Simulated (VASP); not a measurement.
Write the native input for VASP 6.6.1 that does the following.

| Item | Value |
| --- | --- |
| Task | single point |
| Functional | PBE |
| Potentials or basis | VASP PAW PBE potentials, release 64 (Mg, Li_sv) |
| Cutoff | 520 eV |
| k mesh | 3 × 3 × 1 |
| Occupations | gaussian, width 0.15 eV |
| Spin | no spin polarisation |
| Dipole correction | no |
| Further INCAR settings | ALGO = Normal; EDIFF = 1e-07; NBANDS = 26 |

The structure of LiMg12 lies in POSCAR:

```
LiMg12
1.0
    6.4200000000      0.0000000000      0.0000000000
    3.2100000000      5.5598830000      0.0000000000
    0.0000000000      0.0000000000     18.2130400000
Mg Li
12 1
Direct
    0.0000000000      0.0000000000      0.0549057159
    0.5000000000      0.0000000000      0.0549057159
   -0.0000000450      0.5000000899      0.0549057159
    0.4999999550      0.5000000899      0.0549057159
   -0.1701504513      0.3356703729      0.1933509727
    0.3282216320      0.3344536207      0.1962002499
   -0.1705968795      0.8340236656      0.1967266859
    0.3318797392      0.8394289952      0.1947418992
    0.0015967670     -0.0016735964      0.3314562533
    0.4988895336      0.0083888456      0.3430359786
   -0.0085474388      0.5011493947      0.3406045339
    0.4864690020      0.5126093481      0.3296947132
    0.7598123336      0.2890497876      0.4580409421
```

These files were run (other wordings do the same):

INCAR

```
SYSTEM = LiMg12
ALGO = Normal
EDIFF = 1E-7
ENCUT = 520
GGA = PE
ISIF = 2
ISMEAR = 0
LASPH = .TRUE.
LCHARG = .FALSE.
LREAL = .FALSE.
LWAVE = .FALSE.
NBANDS = 26
NELM = 60
PREC = Accurate
SIGMA = 0.15
```

KPOINTS

```
k-points
0
G
  3 3 1
  0 0 0
```

Potentials or basis: VASP PAW PBE potentials, release 64 (Mg, Li_sv).

Launch:

```bash
$ cat potpaw_PBE.64/Mg/POTCAR potpaw_PBE.64/Li_sv/POTCAR > POTCAR
$ mpirun -np 1 vasp_std > vasp.out
```

It gave:

The largest force is 0.042 eV/Å and the band gap on the k mesh is zero (an odd number of electrons rules out a gap without spin polarisation).

Caveat: the k points lie up to 0.38 Å⁻¹ apart, too coarse for converged energies and pressures of a metal; there is no dipole correction, which matters where the two faces differ.

Wall time 8 min on 1 thread of Intel Xeon 8259CL, on a shared host, peak memory 0.68 GiB.
